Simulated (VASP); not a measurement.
Set up this calculation in VASP 6.6.1, as the native input.

```yaml
Task: single point
Functional: PBE
Potentials_or_basis: VASP PAW PBE potentials, release 64 (Ga_d, P)
Cutoff: 500 eV
k_mesh: 4 × 4 × 4
Occupations: gaussian, width 0.01 eV
Spin: no spin polarisation
Dipole_correction: no
Further_INCAR_settings: ALGO = Normal; EDIFF = 1e-06; NBANDS = 16
```

The structure of GaP lies in POSCAR:

```
GaP
1.0
    0.0791212476      2.7227585564      2.7227585564
    2.7227585564      0.0791212476      2.7227585564
    2.7227585564      2.7227585564      0.0791212476
Ga P
1 1
Direct
    0.0020632664      0.0020632664      0.0020632664
    0.2479367336      0.2479367336      0.2479367336
```

This cell differs from its parent crystal: epitaxial 111 strain -3.0%.

One way to write it, as run:

INCAR

```
  PREC = Accurate
  ENCUT = 500
  EDIFF = 1E-6
  ISMEAR = 0
  SIGMA = 0.01
  LREAL = False
  LASPH = True
  NELM = 120
  ALGO = Normal
  ISIF = 2
  LWAVE = False
  LCHARG = True
  GGA = PE
  LELF = True
  LVHAR = True
  NBANDS = 16
  GGA_COMPAT = False
```

KPOINTS

```
regular mesh
0
Gamma
  4 4 4
```

Potentials or basis: VASP PAW PBE potentials, release 64 (Ga_d, P).

Run with:

```console
$ cat potpaw_PBE.64/Ga_d/POTCAR potpaw_PBE.64/P/POTCAR > POTCAR
$ mpirun -np 1 vasp_std > vasp.out
```

It gave:

```json
{"Pressure": "7.6 GPa", "Largest force": "0.013 eV/Å", "Band gap on the k mesh": "1.23 eV, indirect (least direct gap 1.91 eV)"}
```

Caveat: the k points lie up to 0.51 Å⁻¹ apart; the cell differs from its parent crystal (epitaxial 111 strain -3.0%).

It took 11 s on 1 thread of AMD EPYC 9R45 (Zen 5), with other jobs on the host, peak memory 0.12 GiB.
